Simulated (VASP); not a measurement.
Write the native input for VASP 6.6.1 that does the following.

```yaml
Task: single point
Functional: PBE
Potentials_or_basis: VASP PAW PBE potentials, release 64 (Cd, In_d, S)
Cutoff: 520 eV
k_mesh: 15 × 15 × 8
Occupations: gaussian, width 0.15 eV
Spin: no spin polarisation
Dipole_correction: no
Further_INCAR_settings: ALGO = Normal; EDIFF = 1e-06; NBANDS = 26
```

The structure of CdInS2 lies in POSCAR:

```
CdInS2
1.0
    3.7681850345      0.0000000000      0.0000000000
   -1.8840925172      3.2633439660      0.0000000000
    0.0000000000      0.0000000000      7.9538849708
Cd In S
1 1 2
Direct
    0.0000000000      0.0000000000      0.0000000000
    0.0000000000      0.0000000000      0.5000000000
    0.6666666667      0.3333333333      0.7578554487
    0.3333333333      0.6666666667      0.2421445513
```

One way to write it, as run:

INCAR

```
SYSTEM = CdInS2
PREC     = Accurate       ! precision mode
ENCUT    = 520            ! plane-wave cutoff, eV
EDIFF    = 1E-6           ! SCF threshold, eV
ISMEAR   = 0              ! smearing method
SIGMA    = 0.15           ! smearing width, eV
LREAL    = .False.        ! projectors in reciprocal space
LASPH    = .True.         ! aspherical terms in the spheres
NELM     = 80             ! most SCF steps
ALGO     = Normal         ! electronic algorithm
ISIF     = 2              ! what is computed and relaxed
LWAVE    = .False.        ! write WAVECAR
LCHARG   = .False.        ! write CHGCAR
GGA      = PE             ! functional
NBANDS   = 26             ! bands
```

KPOINTS

```
regular mesh
0
Gamma
  15 15 8
  0 0 0
```

Potentials or basis: VASP PAW PBE potentials, release 64 (Cd, In_d, S).

The run is started by

```bash
$ cat potpaw_PBE.64/Cd/POTCAR potpaw_PBE.64/In_d/POTCAR potpaw_PBE.64/S/POTCAR > POTCAR
$ mpirun -np 1 vasp_std > vasp.out
```

Results of the run:

The pressure is -5.5 GPa, the largest force is 0.007 eV/Å and the band gap on the k mesh is zero (an odd number of electrons rules out a gap without spin polarisation).

Caveat: the stress differs along the axes, from -16 to -0 GPa; spin-orbit coupling is left out, which moves the levels of the heavy elements; an odd number of electrons without spin polarisation forces a metal; a magnetic or distorted state may lie lower.

Run time: 4.1 min on 1 thread of Intel(R) Xeon(R) 6975P-C (Granite Rapids), with other jobs on the host, peak memory 0.57 GiB.
